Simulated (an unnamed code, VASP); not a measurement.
## One calculation of LiH, two programs

POSCAR

```
LiH
1.0
    0.0000000000      1.9832537454      1.9832537454
    1.9832537454      0.0000000000      1.9832537454
    1.9832537454      1.9832537454      0.0000000000
Li H
1 1
Direct
    0.0000000000      0.0000000000      0.0000000000
    0.5000000000      0.5000000000      0.5000000000
```

The input INCAR.step1:

```
PREC     = Accurate       # precision mode
ENCUT    = 520            # plane-wave cutoff, eV
ISMEAR   = -1             # smearing method
SIGMA    = 0.08           # smearing width, eV
LREAL    = False          # projectors in reciprocal space
LASPH    = True           # aspherical terms in the spheres
NELM     = 60             # most SCF steps
ISYM     = 0            
NBANDS   = 9              # bands
GGA      = PE             # functional
ALGO     = Normal         # electronic algorithm
EDIFF    = 1E-4           # SCF threshold, eV
LWAVE    = True           # write WAVECAR
LCHARG   = False          # write CHGCAR
```

The input INCAR.step2:

```
PREC     = Accurate       # precision mode
ENCUT    = 520            # plane-wave cutoff, eV
EDIFF    = 1E-8           # SCF threshold, eV
ISMEAR   = -1             # smearing method
SIGMA    = 0.08           # smearing width, eV
LREAL    = False          # projectors in reciprocal space
LASPH    = True           # aspherical terms in the spheres
NELM     = 60             # most SCF steps
ALGO     = Normal         # electronic algorithm
ISIF     = 2              # what is computed and relaxed
LWAVE    = False          # write WAVECAR
LCHARG   = False          # write CHGCAR
METAGGA  = R2SCAN         # meta-GGA
LMIXTAU  = True         
LEFG     = True         
ISYM     = 0            
NBANDS   = 9              # bands
ISTART   = 1
```

The input KPOINTS:

```
regular mesh
0
Gamma
  14 14 14
```

Input for the unnamed code:

```yaml
crystal:
  lattice:
    - [0.0, 1.9832537454, 1.9832537454]
    - [1.9832537454, 0.0, 1.9832537454]
    - [1.9832537454, 1.9832537454, 0.0]
  atoms:
    - { symbol: Li, position: [0.0, 0.0, 0.0] }
    - { symbol: H, position: [0.5, 0.5, 0.5] }
  symmetry: { detect: false }
kpoints:
  mp_grid: { grid: [14, 14, 14] }
scf:
  occupations: { method: fermi_dirac, width: 0.08 }
hamiltonian:
  xc: r2scan
  pseudopotentials: { kind: paw }
output:
  forces: true
  stress: true
  eigenvalues: true
  efg: { contact_densities: true }
```

Alike in both runs: task electric field gradients; functional r2SCAN; k mesh 14 × 14 × 14; occupations fermi-dirac, width 0.08 eV; no spin polarisation.

```csv
,VASP,unnamed code
version,VASP 6.6.1,unnamed code
potentials or method,"VASP PAW PBE potentials, release 64 (Li_sv, H)","PAW with the unnamed code's default frozen-core files, scalar-relativistic"
plane-wave cutoff (eV),520,500
valence electrons in the cell,4,4
```

|  | VASP | unnamed code | unnamed code less VASP |
| --- | --- | --- | --- |
| gap on the k mesh at the Fermi level (eV) | 3.56 | 3.61 | +0.048 |

VASP's potentials were made for PBE, not for r2SCAN. The functional is the same, so the differences come from potentials, cutoffs and numerics.

Noted on VASP's run: the cutoff is under 1.25 times that of the potentials, so the pressure is a little rough.

Run times:

- unnamed code: 25 s of wall time on 1 thread of an AMD EPYC 7R13 (Zen 3), started by `dft run input.yaml --threads 1 --pin off --max-ram 2048MiB --backend cpu --events-out ev --progress --plain --runs-dir out`.

Each time is that of a single run on a host shared with other jobs, which can slow it. A run may also have computed things that aren't shown. The unnamed code was a development build. These times show the scale of the cost.
